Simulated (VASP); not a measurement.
Se, 1 atom in the cell. The structure is cubic, space group Im-3m (No. 229). The conventional cell has a = 3.563 Å, b = 3.563 Å, c = 3.563 Å, α = 90.00°, β = 90.00°, γ = 90.00°. Within 4.1 Å of Se (site symmetry m-3m) lie 14 Se at 3.09 to 3.56 Å. This isn't the form of Se at room conditions, which is trigonal, of chains. This cell differs from its parent crystal: strained.

```yaml
Program: VASP 6.6.1
Task: single point
Functional: PBEsol
Potentials_or_basis: VASP PAW PBE potentials, release 64 (Se)
Cutoff: 500 eV
k_mesh: 18 × 18 × 18
Occupations: gaussian, width 0.1 eV
Spin: no spin polarisation
Dipole_correction: no
Further_INCAR_settings: ALGO = Normal; EDIFF = 1e-06; NBANDS = 9
```

Potentials or basis: VASP PAW PBE potentials, release 64 (Se).

Launch:

```bash
$ cat potpaw_PBE.64/Se/POTCAR > POTCAR
$ mpirun -np 1 vasp_std > vasp.out
```

Hardware: 1 thread of Intel Xeon 8481C, with other jobs on the host.

**Question.** How long does it take, and how much memory?

**Answer.** Run time: 15 s on 1 thread of Intel Xeon 8481C, on a shared host, peak memory 0.16 GiB. Counts: scf iterations 9, k points 195.
